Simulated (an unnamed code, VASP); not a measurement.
# In3Se: VASP beside the unnamed code

```
In Se
1.0
     4.74057    0.00000    0.00000
     0.00000    4.74057    0.00000
     0.00000    0.00000    4.55427
In Se
3 1
Direct
  0.00000 0.50000 0.50000
  0.50000 0.00000 0.50000
  0.50000 0.50000 0.00000
  0.00000 0.00000 0.00000
```

Alike in both runs: task single point; functional PBEsol; dispersion D3(BJ); k mesh 10 × 10 × 10; occupations gaussian, width 0.15 eV; no spin polarisation.

|  | VASP | unnamed code |
| --- | --- | --- |
| version | VASP 6.6.1 | unnamed code |
| potentials or method | VASP PAW PBE potentials, release 64 (In_d, Se) | scalar-relativistic, plane waves, PAW |
| plane-wave cutoff (eV) | 520 | 420 |
| valence electrons in the cell | 45 | 55 |

|  | VASP | unnamed code | unnamed code less VASP |
| --- | --- | --- | --- |
| gap on the k mesh at the Fermi level (eV) | none | none | - |
| pressure (GPa) | -2.6 | -2.5 | +0.03 |

VASP's potentials were made for PBE, not for PBEsol, and the unnamed code warns of the same on its side. A gap of «none» marks a metal or a gap that the smearing closes. VASP's potentials hold 45 valence electrons a cell and the unnamed code's 55, so a difference there can come from the potentials and not from the codes.

Cost of the runs:

|  | VASP | unnamed code |
| --- | --- | --- |
| wall time | not given | 6.3 s |
| run on | 1 core | 2 threads |
| processor | virtual AMD Turin | Intel Xeon 6975P-C (Granite Rapids) |
| launch command | `mpirun -np 1 vasp_std > vasp.out` | `dft run input.yaml --threads 2 --pin off --max-ram 4096MiB --backend cpu --events-out ev --progress --plain --runs-dir out` |

Each run was timed once on a shared host, so it is rough. A time includes anything else that the run computed. The unnamed code was a development build. These times show the scale of the cost.
